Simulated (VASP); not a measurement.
# Mg3CdSe4: single point with PBE

The system is Mg3CdSe4.

```
Mg Cd Se
1.0
     4.28221    0.00000    0.00000
     0.00000    4.28221    0.00000
     0.00000    0.00000   11.95081
Mg Cd Se
3 1 4
Direct
  0.50000 0.50000 0.74616
  0.00000 0.00000 0.50000
  0.50000 0.50000 0.25384
  0.00000 0.00000 0.00000
  0.00000 0.50000 0.62305
  0.50000 0.00000 0.37695
  0.00000 0.50000 0.13289
  0.50000 0.00000 0.86711
```

The cell was generated, and may not be a known phase.

```
Program             : VASP 6.6.1
Task                : single point
Functional          : PBE
Potentials or basis : VASP PAW PBE potentials, release 64 (Mg, Cd, Se)
Cutoff              : 600 eV
k mesh              : 3 × 3 × 1
Occupations         : gaussian, width 0.15 eV
Spin                : no spin polarisation
```

```
Pressure               : 0.5 GPa
Largest force          : 0.067 eV/Å
Band gap on the k mesh : 1.89 eV
```

Forces on the atoms (eV/Å):
```
Mg   0.000  0.000 -0.042
Mg   0.000  0.000  0.000
Mg   0.000  0.000  0.042
Cd   0.000  0.000  0.000
Se   0.000  0.000  0.005
Se   0.000  0.000 -0.005
Se   0.000  0.000  0.067
Se   0.000  0.000 -0.067
```

Stress tensor (GPa, compression positive):
```
0.69 0.00 0.00
0.00 0.69 0.00
0.00 0.00 0.19
```

Levels at points of the mesh, in eV from the valence-band top:
| k point | band 17 | band 18 | band 19 | band 20 | band 21 | band 22 | band 23 | band 24 | band 25 | band 26 |
| --- | --- | --- | --- | --- | --- | --- | --- | --- | --- | --- |
| (0.00, 0.00, 0.00) | -0.72 | -0.72 | -0.07 | 0.00 | 0.00 | 1.89 | 3.35 | 4.20 | 4.22 | 4.44 |

Wall time 44 s on 1 thread of Intel Xeon 8481C, with other jobs on the host, peak memory 0.34 GiB.

Caveat: the k points lie up to 0.53 Å⁻¹ apart.
